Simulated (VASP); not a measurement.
Input of a VASP 6.6.1 run:

POSCAR

```
BAs
1.0
    0.0000000000      2.3885000000      2.3885000000
    2.3885000000      0.0000000000      2.3885000000
    2.3885000000      2.3885000000      0.0000000000
B As
1 1
Direct
    0.0000000000      0.0000000000      0.0000000000
    0.7500000000      0.7500000000      0.7500000000
```

Contents of INCAR.step1:

```
PREC = Accurate ; ENCUT = 420
EDIFF = 1E-5 ; ISMEAR = 0
SIGMA = 0.01 ; LREAL = False
LASPH = True ; NELM = 120
ALGO = Normal ; ISIF = 2
LWAVE = True ; LCHARG = False
GGA = PE ; NBANDS = 11
GGA_COMPAT = False
```

INCAR.step2

```
PREC = Accurate ; ENCUT = 420
EDIFF = 1E-6 ; ISMEAR = 0
SIGMA = 0.01 ; LREAL = False
LASPH = True ; NELM = 120
ALGO = Normal ; ISIF = 2
LWAVE = False ; LCHARG = False
GGA = PE ; LHFCALC = True
HFSCREEN = 0.2079 ; PRECFOCK = Normal
ISTART = 1 ; NBANDS = 11
GGA_COMPAT = False
```

File KPOINTS:

```
regular mesh
0
Gamma
  4 4 4
```

Potentials or basis: VASP PAW PBE potentials, release 64 (B, As).

Launch:

```console
$ cat potpaw_PBE.64/B/POTCAR potpaw_PBE.64/As/POTCAR > POTCAR
$ cp INCAR.step1 INCAR
$ mpirun -np 1 vasp_std > vasp.out
$ cp INCAR.step2 INCAR
$ mpirun -np 1 vasp_std > vasp.out
```

**Question.** Predict the pressure.

**Answer.** 0.0 GPa.

**Question.** What does it give for the band gap on the k mesh?

**Answer.** 2.11 eV (least direct gap 4.14 eV).

Caveat: the k points lie up to 0.57 Å⁻¹ apart; the PAW data sets were made with another functional, which shifts forces and pressure a little. A k mesh can miss the band edges.

The HSE06 single point behind this (2 atoms in its input) took 68 s of wall time on one MPI rank of Intel Xeon 8259CL. The host was shared, so the time is rough.
